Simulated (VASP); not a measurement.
# Al2Co (I4_1/amd) in VASP: further runs

Al2Co is run at these levels: PBE; tasks: relaxation of cell and atoms, single point.

All numbers are computed with VASP 6.6.1; they aren't measurements. Logs are shortened: lines on timing, memory, paths and dates and some standing lists are left out, and cuts for length are marked.

## 1. The cell of the first run

Symmetry: I4_1/amd, No. 141, tetragonal system. Conventional cell: a = 4.055 Å, b = 4.055 Å, c = 10.192 Å, α = 90.00°, β = 90.00°, γ = 90.00°. Al (site symmetry 2mm) has 3 Co at 2.08 to 2.11 Å and 2 Al at 2.62 Å within 2.7 Å. Co (site symmetry -4m2) has 6 Al at 2.08 to 2.11 Å within 2.7 Å.

## 2. Relaxation of cell and atoms, PBE

INCAR reads:

```
SYSTEM = Al2Co
PREC = Accurate
ENCUT = 600
EDIFF = 1E-6
ISMEAR = 0
SIGMA = 0.1
LREAL = .FALSE.
LASPH = .TRUE.
NELM = 80
ALGO = Normal
ISIF = 3
LWAVE = .FALSE.
LCHARG = .FALSE.
GGA = PE
IBRION = 2
NSW = 90
EDIFFG = -0.04
```

KPOINTS reads:

```
Automatic mesh
0
G
  6 6 6
  0 0 0
```

POSCAR reads:

```
Al2Co
1.0
   -2.0274367977      2.0274367977      5.0961779904
    2.0274367977     -2.0274367977      5.0961779904
    2.0274367977      2.0274367977     -5.0961779904
Al Co
4 2
Direct
    0.2066000000      0.2066000000      0.0000000000
    0.9566000000      0.4566000000      0.5000000000
    0.5434000000      0.0434000000      0.5000000000
    0.7934000000      0.7934000000      0.0000000000
    0.0000000000      0.0000000000      0.0000000000
    0.7500000000      0.2500000000      0.5000000000
```

Potentials or basis: VASP PAW PBE potentials, release 64 (Al, Co).

On the command line:

```console
> cat potpaw_PBE.64/Al/POTCAR potpaw_PBE.64/Co/POTCAR > POTCAR
> mpirun -np 1 vasp_std > vasp.out
```

OUTCAR:

```text
SYSTEM = Al2Co
   PREC = Accurate
   ENCUT = 600
   EDIFF = 1E-6
   ISMEAR = 0
   LREAL = .FALSE.
   LASPH = .TRUE.
   NELM = 80
   ISIF = 3
   GGA = PE
   IBRION = 2
   NSW = 90
   EDIFFG = -0.04

 ion  position               nearest neighbor table
   1  0.207  0.207  0.000-   6 2.08   6 2.08   5 2.11   3 2.62   3 2.62   4 3.00   4 3.00   4 3.00
                             4 3.00   2 3.26   2 3.26   2 3.26   2 3.26
   2  0.957  0.457  0.500-   5 2.08   5 2.08   6 2.11   4 2.62   4 2.62   3 3.00   3 3.00   3 3.00
                             3 3.00   1 3.26   1 3.26   1 3.26   1 3.26
   3  0.543  0.043  0.500-   5 2.08   5 2.08   6 2.11   1 2.62   1 2.62   2 3.00   2 3.00   2 3.00
                             2 3.00   4 3.26   4 3.26   4 3.26   4 3.26
   4  0.793  0.793  0.000-   6 2.08   6 2.08   5 2.11   2 2.62   2 2.62   1 3.00   1 3.00   1 3.00
                             1 3.00   3 3.26   3 3.26   3 3.26   3 3.26
   5  0.000  0.000  0.000-   3 2.08   2 2.08   3 2.08   2 2.08   1 2.11   4 2.11
   6  0.750  0.250  0.500-   4 2.08   1 2.08   4 2.08   1 2.08   2 2.11   3 2.11

  LATTYP: Found a body centered tetragonal cell.
 ALAT       =     4.0548735954
 C/A-ratio  =     2.5136063409

  Lattice vectors:

 A1 = (  -2.0274367977,   2.0274367977,   5.0961779904)
 A2 = (   2.0274367977,  -2.0274367977,   5.0961779904)
 A3 = (   2.0274367977,   2.0274367977,  -5.0961779904)

Analysis of symmetry for initial positions (statically):
=====================================================================
 Subroutine PRICEL returns:
 Original cell was already a primitive cell.

 Routine SETGRP: Setting up the symmetry group for a
 body centered tetragonal supercell.

 Subroutine GETGRP returns: Found 16 space group operations
 (whereof  8 operations were pure point group operations)
 out of a pool of 16 trial point group operations.

The static configuration has the point symmetry D_2d.
 The point group associated with its full space group is D_4h.

Analysis of symmetry for dynamics (positions and initial velocities):
=====================================================================
 Subroutine PRICEL returns:
 Original cell was already a primitive cell.

 Routine SETGRP: Setting up the symmetry group for a
 body centered tetragonal supercell.

 Subroutine GETGRP returns: Found 16 space group operations
 (whereof  8 operations were pure point group operations)
 out of a pool of 16 trial point group operations.

The dynamic configuration has the point symmetry D_2d.
 The point group associated with its full space group is D_4h.

 Subroutine INISYM returns: Found 16 space group operations
 (whereof  8 operations are pure point group operations),
 and found     1 'primitive' translations

----------------------------------------------------------------------------------------

                                     Primitive cell

  volume of cell :      83.7914

  direct lattice vectors                    reciprocal lattice vectors
    -2.027436798  2.027436798  5.096177990     0.000000000  0.246616812  0.098112743
     2.027436798 -2.027436798  5.096177990     0.246616812  0.000000000  0.098112743
     2.027436798  2.027436798 -5.096177990     0.246616812  0.246616812  0.000000000

  length of vectors
     5.847395151  5.847395151  5.847395151     0.265416583  0.265416583  0.348768841

  position of ions in fractional coordinates (direct lattice)
     0.206600000  0.206600000  0.000000000
     0.956600000  0.456600000  0.500000000
     0.543400000  0.043400000  0.500000000
     0.793400000  0.793400000  0.000000000
     0.000000000  0.000000000  0.000000000
     0.750000000  0.250000000  0.500000000

  ion indices of the primitive-cell ions
   primitive index   ion index
                 1           1
                 2           2
                 3           3
                 4           4
                 5           5
                 6           6

----------------------------------------------------------------------------------------

 KPOINTS: Automatic mesh

Automatic generation of k-mesh.
 Grid dimensions read from file:
 generate k-points for:    6    6    6

 Generating k-lattice:

  Cartesian coordinates                     Fractional coordinates (reciprocal lattice)
     0.000000000  0.041102802  0.016352124     0.166666667 -0.000000000  0.000000000
     0.041102802  0.000000000  0.016352124    -0.000000000  0.166666667  0.000000000
     0.041102802  0.041102802  0.000000000     0.000000000  0.000000000  0.166666667

  Length of vectors
     0.044236097  0.044236097  0.058128140

  Shift w.r.t. Gamma in fractional coordinates (k-lattice)
     0.000000000  0.000000000  0.000000000

 Subroutine IBZKPT returns following result:
 ===========================================

 Found     30 irreducible k-points:

 Following reciprocal coordinates:
            Coordinates               Weight
  0.000000  0.000000  0.000000      1.000000
  0.166667  0.000000  0.000000      8.000000
  0.333333  0.000000 -0.000000      8.000000
  0.500000  0.000000 -0.000000      4.000000
  0.166667  0.166667  0.000000      8.000000
  0.333333  0.166667 -0.000000     16.000000
[... 16 lines left out ...]
 -0.333333 -0.333333  0.166667      8.000000
 -0.166667 -0.333333  0.166667      8.000000
 [... further k-points ...]
   k-points           NKPTS =     30   k-points in BZ     NKDIM =     30   number of bands    NBANDS=     19
   number of dos      NEDOS =    301   number of ions     NIONS =      6
   total plane-waves  NPLWV = 110592
   dimension x,y,z NGX =    48 NGY =   48 NGZ =   48
   dimension x,y,z NGXF=    96 NGYF=   96 NGZF=   96
   ions per type =               4   2
   NGX,Y,Z   is equivalent  to a cutoff of  13.65, 13.65, 13.65 a.u.
   NGXF,Y,Z  is equivalent  to a cutoff of  27.29, 27.29, 27.29 a.u.
 SYSTEM =  Al2Co
   PREC   = accura    normal or accurate (medium, high low for compatibility)
   ISTART =      0    job   : 0-new  1-cont  2-samecut
   ICHARG =      2    charge: 1-file 2-atom 10-const
   ISPIN  =      1    spin polarized calculation?
   LNONCOLLINEAR =      F non collinear calculations
   LSORBIT =      F    spin-orbit coupling
   LASPH  =      T    aspherical Exc in radial PAW
   ENCUT  =  600.0 eV  44.10 Ry    6.64 a.u.  11.68 11.68 11.68*2*pi/ulx,y,z
   NELM   =     80;   NELMIN=  2; NELMDL= -5     # of ELM steps
   EDIFF  = 0.1E-05   stopping-criterion for ELM
   LREAL  =      F    real-space projection
   EDIFFG = -.4E-01   stopping-criterion for IOM
   NSW    =     90    number of steps for IOM
   IBRION =      2    ionic relax: 0-MD 1-quasi-New 2-CG
   NFREE  =      1    steps in history (QN), initial steepest desc. (CG)
   ISIF   =      3    stress and relaxation
   ISYM   =      2    0-nonsym 1-usesym 2-fastsym
   POTIM  = 0.5000    time-step for ionic-motion
   TEBEG  =    0.0;   TEEND  =   0.0 temperature during run
   PSTRESS=    0.0 pullay stress
   NELECT =      30.0000    total number of electrons
   NUPDOWN=      -1.0000    fix difference up-down
   EMIN   =  10.00;   EMAX   =-10.00  energy-range for DOS
   EFERMI =   0.00;   METHOD = LEGACY
   ISMEAR =     0;   SIGMA  =   0.10  broadening in eV -4-tet -1-fermi 0-gaus
   EFERMI_NEDOS =   21; number of points for ismear=-14 and -15
   IALGO  =     38    algorithm
   IMIX   =      4    mixing-type and parameters
     AMIX     =   0.40;   BMIX     =  1.00
     AMIX_MAG =   1.60;   BMIX_MAG =  1.00
  volume/ion in A,a.u.               =      13.97        94.24
  Fermi-wavevector in a.u.,A,eV,Ry     =   1.162471  2.196752 18.386085  1.351339
  Thomas-Fermi vector in A             =   2.299032
   LORBIT       =      0    0 simple, 1 ext, 2 COOP (PROOUT), +10 PAW based schemes
   GGA     = PE    functional components
   LHFCALC =     F    Hartree Fock is set to
   AEXX    =    0.0000 exact exchange contribution
   IVDW    =     0    specifies the selected vdW correction
   LEPSILON=     F    determine dielectric tensor
   LRPA    =     F    only Hartree local field effects (RPA)
 conjugate gradient relaxation of ions
 non-spin polarized calculation
 Gauss-broadening in eV      SIGMA  =   0.10
  energy-cutoff  :      600.00
  volume of cell :       83.79
 maximum number of plane-waves:      2817
   NGX = 23   NGY = 23   NGZ = 23

--------------------------------------- Ionic step        1  -------------------------------------------

 number of electron      29.9999996 magnetization

 Free energy of the ion-electron system (eV)
  ---------------------------------------------------
  ext. energy  EPLUGINS =         0.00000000
  ---------------------------------------------------
  free energy    TOTEN  =       -24.91704171 eV

  energy without entropy =      -24.90317832  energy(sigma->0) =      -24.91011002

------------------------ aborting loop because EDIFF is reached ----------------------------------------

  FORCE on cell =-STRESS in cart. coord.  units (eV):
  Direction    XX          YY          ZZ          XY          YZ          ZX
  --------------------------------------------------------------------------------------
  -------------------------------------------------------------------------------------
  Total       24.3929657     24.3929657     23.9859267      0.0000000      0.0000000      0.0000000
  in kB      466.4187054    466.4187054    458.6356988      0.0000000      0.0000000      0.0000000
  external PRESSURE =     463.8243699 kB  Pullay stress =       0.0000000 kB
[... 1163 lines left out ...]
      5       3.5571      2.00000
      6       3.6767      2.00000
[... 11 lines left out ...]
     18       7.5821      0.00000
     19       8.4201      0.00000

 [... further k-points ...]

[... ionic steps 4 to 33 ...]

--------------------------------------- Ionic step       34  -------------------------------------------

 number of electron      30.0000001 magnetization

------------------------ aborting loop because EDIFF is reached ----------------------------------------

  FORCE on cell =-STRESS in cart. coord.  units (eV):
  Direction    XX          YY          ZZ          XY          YZ          ZX
  --------------------------------------------------------------------------------------
  -------------------------------------------------------------------------------------
  Total       -0.5020493     -0.5020493     -0.0476168      0.0000000     -0.0000000      0.0000000
  in kB       -8.6580702     -8.6580702     -0.8211728      0.0000000     -0.0000000      0.0000000
  external PRESSURE =      -6.0457711 kB  Pullay stress =       0.0000000 kB
[... 65 lines left out ...]
  energy  without entropy=      -28.5789320852  energy(sigma->0) =      -28.59897952

--------------------------------------- Ionic step       36  -------------------------------------------

 number of electron      29.9999999 magnetization

 Free energy of the ion-electron system (eV)
  ---------------------------------------------------
  ext. energy  EPLUGINS =         0.00000000
  ---------------------------------------------------
  free energy    TOTEN  =       -28.61942026 eV

  energy without entropy =      -28.57940277  energy(sigma->0) =      -28.59941152

 E-fermi :   7.6727     XC(G=0): -10.6907

 val. band max:        7.6715761939   @ k =  -0.3333   0.5000   0.3333
 cond. band min:       7.6809287430   @ k =   0.0000   0.0000   0.0000
 fundamental gap:      0.0093525491
 Fermi energy:         7.6726533951

 k-point     1 :       0.0000    0.0000    0.0000
  band No.  band energies     occupation
      1      -2.2732      2.00000
      2       3.9600      2.00000
      3       4.3107      2.00000
      4       4.3359      2.00000
      5       5.0742      2.00000
      6       5.0742      2.00000
[... 552 lines left out ...]
  FREE ENERGIE OF THE ION-ELECTRON SYSTEM (eV)
  ---------------------------------------------------
  free  energy   TOTEN  =       -28.6194202618 eV

  energy  without entropy=      -28.5794027702  energy(sigma->0) =      -28.59941152

 reached required accuracy - stopping structural energy minimisation
```

Run time: 18 min. Hardware: 1 thread of Intel Xeon 6975P-C (Granite Rapids), shared host; peak memory 0.38 GiB.

Results:

- Free energy: -28.6194 eV
- Relaxed volume: 15.36 Å³/atom
- Relaxed cell: a = 5.367 Å, b = 5.367 Å, c = 5.367 Å, α = 128.45°, β = 128.45°, γ = 75.90°
- Space group after relaxing (to 0.1 Å): I4_1/amd (No. 141)
- Energy gained by relaxing: 617.1 meV/atom
- Ionic steps: 36
- Pressure after relaxing: 0.2 GPa
- Largest force after relaxing: 0.013 eV/Å
- Band gap on the k mesh: zero (bands 15 and 16 overlap by 1.14 eV)

Forces in eV/Å, atoms in the order of the input:
```
Al   0.000  0.000  0.013
Al   0.000  0.000  0.013
Al   0.000  0.000 -0.013
Al   0.000  0.000 -0.013
Co   0.000  0.000  0.000
Co   0.000  0.000  0.000
```

The path:
| step | energy change (eV) | largest force (eV/Å) | pressure (GPa) | volume (Å³) |
| --- | --- | --- | --- | --- |
| 1 | 0.0000 | 1.7735 | 46.38 | 83.79 |
| 2 | -2.1094 | 0.5109 | -11.37 | 143.00 |
| 3 | -3.4530 | 0.0649 | -0.31 | 113.69 |
| 4 | -3.4531 | 0.0466 | 0.22 | 113.03 |
| 5 | -3.4730 | 0.1238 | -0.03 | 113.22 |
| 6 | -3.4737 | 0.1615 | 0.03 | 113.26 |
| 7 | -3.4782 | 0.1448 | -0.22 | 113.35 |
| 8 | -3.4882 | 0.0965 | -0.87 | 113.61 |
| 9 | -3.4919 | 0.0114 | -1.96 | 114.12 |
| 10 | -3.4930 | 0.0401 | -1.55 | 113.95 |
| 11 | -3.4948 | 0.0384 | -1.57 | 113.80 |
| 12 | -3.4998 | 0.0341 | -1.38 | 113.34 |
| 13 | -3.5084 | 0.0279 | -1.08 | 112.44 |
| 14 | -3.5206 | 0.0266 | -0.51 | 110.64 |
| 15 | -3.5398 | 0.0645 | 0.64 | 107.04 |
| 16 | -3.5405 | 0.2318 | 3.46 | 99.88 |
| 17 | -3.5493 | 0.1678 | 2.35 | 102.50 |
| 18 | -3.5543 | 0.1600 | 2.36 | 102.18 |
| 19 | -3.5672 | 0.1476 | 2.09 | 101.20 |
| 20 | -3.5914 | 0.1725 | 1.47 | 99.21 |
| 21 | -3.6678 | 0.2390 | 0.44 | 95.04 |
| 22 | -3.4046 | 0.1656 | 4.21 | 85.90 |
| 23 | -3.6262 | 0.4738 | 1.61 | 93.70 |
| 24 | -3.6270 | 0.3727 | 2.34 | 89.90 |
| 25 | -3.6360 | 0.4336 | 1.90 | 90.81 |
| 26 | -3.6322 | 0.4027 | 2.15 | 90.30 |
| 27 | -3.6393 | 0.1534 | 1.50 | 89.65 |
| 28 | -3.6414 | 0.2372 | 1.65 | 89.86 |
| 29 | -3.6564 | 0.2075 | 1.31 | 90.25 |
| 30 | -3.6876 | 0.1238 | 0.41 | 91.41 |
| 31 | -3.6989 | 0.0408 | -1.03 | 93.67 |
| 32 | -3.7009 | 0.0032 | -0.66 | 93.10 |
| 33 | -3.7009 | 0.0115 | -0.66 | 93.00 |
| 34 | -3.7009 | 0.0181 | -0.60 | 92.90 |
| 35 | -3.7020 | 0.0166 | -0.38 | 92.64 |
| 36 | -3.7024 | 0.0129 | 0.23 | 92.19 |

Final structure:
```yaml
crystal:
  lattice:
    - [-2.33373, 2.33373, 4.23165]
    - [2.33373, -2.33373, 4.23165]
    - [2.33373, 2.33373, -4.23165]
  atoms:
    - { symbol: Al, position: [0.27965, 0.27965, 0.00000] }
    - { symbol: Al, position: [0.02965, 0.52965, 0.50000] }
    - { symbol: Al, position: [0.47035, 0.97035, 0.50000] }
    - { symbol: Al, position: [0.72035, 0.72035, 0.00000] }
    - { symbol: Co, position: [0.00000, 0.00000, 0.00000] }
    - { symbol: Co, position: [0.75000, 0.25000, 0.50000] }
```

Caveat: the run has no spin polarisation. Spin polarisation is off, so any magnetic state and its effect on volume and gap are missing.

## 3. Single point, PBE, collinear spin, ferromagnetic start

INCAR reads:

```
ALGO = Normal ; EDIFF = 1E-6
ENCUT = 520 ; GGA = PE
ISIF = 2 ; ISMEAR = 0
ISPIN = 2 ; LASPH = True
LCHARG = False ; LMAXMIX = 4
LORBIT = 11 ; LREAL = False
LWAVE = False ; MAGMOM = 0 0 0 0 3 3
NBANDS = 28 ; NELM = 150
PREC = Accurate ; SIGMA = 0.1
```

KPOINTS reads:

```
k-points
0
Gamma
  6 6 6
```

POSCAR is that of step 2.

Potentials or basis: VASP PAW PBE potentials, release 64 (Al, Co).

On the command line:

```console
> cat potpaw_PBE.64/Al/POTCAR potpaw_PBE.64/Co/POTCAR > POTCAR
> mpirun -np 1 vasp_std > vasp.out
```

Wall time 1.9 min (1 thread of Intel Xeon 6975P-C (Granite Rapids), shared host); peak memory 0.45 GiB.

Results (log left out):

```yaml
Free_energy: -24.9165 eV
Pressure: 46.5 GPa
Largest_force: 1.773 eV/Å
Band_gap_on_the_k_mesh: zero (filled and empty bands overlap)
Net_moment: 0.00 μB per cell
Valence_electrons_inside_the_program's_atomic_spheres: Al 0.94; Co 9.29
```

Forces in eV/Å, atoms in the order of the input:
```
Al   0.000  0.000  1.773
Al   0.000  0.000  1.773
Al   0.000  0.000 -1.773
Al   0.000  0.000 -1.773
Co   0.000  0.000  0.000
Co   0.000  0.000  0.000
```

Stress tensor (GPa, compression positive):
```
46.79  0.00  0.00
 0.00 46.79  0.00
 0.00  0.00 45.99
```

Levels at points of the mesh, in eV from the Fermi level:
Spin up:
```tsv
k point	band 11	band 12	band 13	band 14	band 15	band 16	band 17	band 18	band 19	band 20
(0.00, 0.00, 0.00)	-2.17	-1.60	-1.53	0.53	0.53	0.74	0.74	2.60	2.83	3.05
(0.50, 0.00, 0.00)	-2.13	-1.53	-1.37	-1.03	0.43	0.73	2.47	3.15	3.23	4.60
(0.50, 0.50, 0.00)	-2.07	-2.07	-1.66	-1.66	-0.52	-0.52	1.82	1.82	1.91	1.91
(0.50, 0.50, 0.50)	-1.76	-1.76	-1.15	-1.15	1.94	1.94	2.95	2.95	2.97	2.97
```
Spin down:
| k point | band 11 | band 12 | band 13 | band 14 | band 15 | band 16 | band 17 | band 18 | band 19 | band 20 |
| --- | --- | --- | --- | --- | --- | --- | --- | --- | --- | --- |
| (0.00, 0.00, 0.00) | -2.17 | -1.60 | -1.53 | 0.53 | 0.53 | 0.74 | 0.74 | 2.60 | 2.83 | 3.05 |
| (0.50, 0.00, 0.00) | -2.13 | -1.53 | -1.37 | -1.03 | 0.43 | 0.73 | 2.47 | 3.15 | 3.23 | 4.60 |
| (0.50, 0.50, 0.00) | -2.06 | -2.06 | -1.66 | -1.66 | -0.52 | -0.52 | 1.82 | 1.82 | 1.91 | 1.91 |
| (0.50, 0.50, 0.50) | -1.76 | -1.76 | -1.15 | -1.15 | 1.94 | 1.94 | 2.95 | 2.95 | 2.97 | 2.97 |

Caveat: the cell stands under pressure; forces of over 1 eV/Å act on the atoms, so gaps and moduli don't describe the material at rest.

## 4. Single point, PBE

This run uses another cell than the first one, of 15.47 Å³/atom.

INCAR reads:

```
PREC = Accurate
ENCUT = 520
EDIFF = 1E-6
ISMEAR = 0
SIGMA = 0.1
LREAL = F
LASPH = T
NELM = 60
ALGO = Fast
ISIF = 2
LWAVE = F
LCHARG = T
GGA = PE
LELF = T
LVHAR = T
NBANDS = 24
```

KPOINTS reads:

```
Automatic mesh
0
Gamma
  12 12 12
```

POSCAR reads:

```
Al2Co
1.0
   -2.3339769859      2.3339769859      4.2596323476
    2.3339769859     -2.3339769859      4.2596323476
    2.3339769859      2.3339769859     -4.2596323476
Al Co
4 2
Direct
    0.2781375529      0.2781375529      0.0000000000
    0.0281375529      0.5281375529      0.5000000000
    0.4718624471      0.9718624471      0.5000000000
    0.7218624471      0.7218624471      0.0000000000
    0.0000000000      0.0000000000      0.0000000000
    0.7500000000      0.2500000000      0.5000000000
```

On the command line:

```console
> cat potpaw_PBE.64/Al/POTCAR potpaw_PBE.64/Co/POTCAR > POTCAR
> mpirun -np 1 vasp_std > vasp.out
```

Wall time 3.5 min (1 thread of Intel Xeon 6975P-C (Granite Rapids), shared host); peak memory 0.47 GiB.

The run converged. Its results:

| Quantity | Value |
| --- | --- |
| Free energy | -28.6258 eV |
| Pressure | -0.1 GPa |
| Band gap on the k mesh | zero (bands 15 and 16 overlap by 1.15 eV) |

Forces in eV/Å, atoms in the order of the input:
```
Al   0.000  0.000 -0.003
Al   0.000  0.000 -0.003
Al   0.000  0.000  0.003
Al   0.000  0.000  0.003
Co   0.000  0.000  0.000
Co   0.000  0.000  0.000
```

Levels at points of the mesh, in eV from the Fermi level:
| k point | band 13 | band 14 | band 15 | band 16 | band 17 | band 18 |
| --- | --- | --- | --- | --- | --- | --- |
| (0.00, 0.00, 0.00) | -0.42 | -0.15 | -0.01 | -0.01 | 0.74 | 0.74 |
| (0.50, 0.00, 0.00) | -1.07 | -0.38 | -0.20 | -0.07 | 1.08 | 1.10 |
| (0.50, 0.50, 0.00) | -0.96 | -0.96 | -0.25 | -0.25 | 2.04 | 2.04 |
| (0.50, 0.50, 0.50) | -0.92 | -0.92 | 0.02 | 0.02 | 3.59 | 3.59 |

Caveat: the run has no spin polarisation.
